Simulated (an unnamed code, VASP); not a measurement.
**SiO2: VASP beside the unnamed code**

```
Si O
1.0
     4.95700    0.00000    0.00000
     0.00000    4.95700    0.00000
     0.00000    0.00000    6.89030
Si O
4 8
Cartesian
  1.5104 1.5104 0.0000
  0.9681 3.9889 1.7226
  3.4466 3.4466 3.4451
  3.9889 0.9681 5.1677
  1.1803 0.5497 1.2582
  1.9288 3.6588 2.9807
  3.7767 4.4073 4.7033
  3.0282 1.2982 6.4259
  3.6588 1.9288 3.9096
  4.4073 3.7767 2.1870
  1.2982 3.0282 0.4644
  0.5497 1.1803 5.6321
```

Alike in both runs: task single point; functional PBE; k mesh 4 × 4 × 4; occupations gaussian, width 0.1 eV; no spin polarisation.

|  | VASP | unnamed code |
| --- | --- | --- |
| version | VASP 6.6.1 | unnamed code |
| potentials or method | VASP PAW PBE potentials, release 64 (Si, O) | scalar-relativistic, plane waves, PAW |
| plane-wave cutoff (eV) | 600 | 420 |
| valence electrons in the cell | 64 | 64 |

```csv
,VASP,unnamed code,unnamed code less VASP
gap on the k mesh at the Fermi level (eV),5.77,5.77,-0.003
least direct gap on the mesh (eV),5.77,5.77,-0.003
pressure (GPa),5.9,6.0,+0.10
"traceless stress, the component that is largest in VASP (GPa)",-1.18,-1.12,+0.060
rms of the force components (eV/Å),0.277,0.280,+0.0027
```

Atom by atom the forces differ by 0.008 eV/Å (rms over components).

How long it took:

|  | VASP | unnamed code |
| --- | --- | --- |
| wall time | not given | 8.5 s |
| run on | 1 core | 2 threads |
| processor | virtual AMD Turin | Intel Xeon at 2.5 GHz (Skylake/Cascade Lake) |
| launch command | `mpirun -np 1 vasp_std > vasp.out` | `dft run input.yaml --threads 2 --pin off --max-ram 5120MiB --backend cpu --events-out ev --progress --plain --runs-dir out` |

Each run was timed once on a host shared with other jobs, which can slow it. A time includes anything else that the run computed. The unnamed code was a development build. These times show the scale of the cost.
